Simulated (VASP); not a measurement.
Crystal: Ba2H3I.

```
Ba H I
1.0
     4.53640    0.00000    0.00000
    -2.26820    3.92864    0.00000
     0.00000    0.00000    8.11955
Ba H I
2 3 1
Direct
  0.66667 0.33333 0.68472
  0.33333 0.66667 0.31528
  0.66667 0.33333 0.35610
  0.33333 0.66667 0.64390
  0.00000 0.00000 0.50000
  0.00000 0.00000 0.00000
```

| Item | Value |
| --- | --- |
| Program | VASP 6.6.1 |
| Task | relaxation of cell and atoms |
| Functional | LDA |
| Potentials or basis | VASP PAW LDA potentials, release 64 (Ba_sv, H, I) |
| Cutoff | 600 eV |
| k mesh | 5 × 5 × 3 |
| Occupations | gaussian, width 0.01 eV |
| Spin | no spin polarisation |

At the start: pressure -2.7 GPa; volume 24.12 Å³/atom.

Task: Where does the relaxation end?

Result: Over 18 steps the energy falls by 19.3 meV/atom and the volume is 21.99 Å³/atom (-8.8 %); space group P-3m1 (No. 164, to 0.1 Å) before and after.

The path:
| step | energy change (eV) | largest force (eV/Å) | pressure (GPa) | volume (Å³) |
| --- | --- | --- | --- | --- |
| 1 | 0.0000 | 0.0586 | -2.68 | 144.71 |
| 2 | -0.0988 | 0.0965 | -1.05 | 136.43 |
| 3 | -0.1128 | 0.1366 | -0.07 | 132.50 |
| 4 | -0.1129 | 0.1392 | 0.00 | 132.24 |
| 5 | -0.1145 | 0.0774 | 0.01 | 132.13 |
| 6 | -0.1153 | 0.0147 | 0.02 | 131.99 |
| 7 | -0.1155 | 0.0156 | 0.00 | 132.04 |
| 8 | -0.1156 | 0.0173 | -0.03 | 132.15 |
| 9 | -0.1156 | 0.0150 | 0.00 | 132.02 |
| 10 | -0.1157 | 0.0123 | 0.04 | 131.85 |
| 11 | -0.1157 | 0.0063 | 0.01 | 131.92 |
| 12 | -0.1158 | 0.0027 | -0.01 | 131.97 |
| 13 | -0.1158 | 0.0029 | -0.01 | 131.98 |
| 14 | -0.1158 | 0.0030 | -0.01 | 131.98 |
| 15 | -0.1158 | 0.0031 | -0.01 | 131.98 |
| 16 | -0.1158 | 0.0006 | 0.00 | 131.95 |
| 17 | -0.1158 | 0.0009 | 0.00 | 131.94 |
| 18 | -0.1158 | 0.0009 | 0.00 | 131.94 |

Final structure:
```
Ba H I
1.0
     4.40989    0.00000    0.00000
    -2.20495    3.81908    0.00000
     0.00000    0.00000    7.83433
Ba H I
2 3 1
Direct
  0.66667 0.33333 0.68715
  0.33333 0.66667 0.31285
  0.66667 0.33333 0.35453
  0.33333 0.66667 0.64547
  0.00000 0.00000 0.50000
  0.00000 0.00000 0.00000
```

Cost: the LDA cell relaxation behind this (6 atoms in its input) took 4.7 min on one MPI rank of Intel Xeon 8481C. Launch command: `mpirun -np 1 vasp_std > vasp.out`. The host was shared with other jobs.
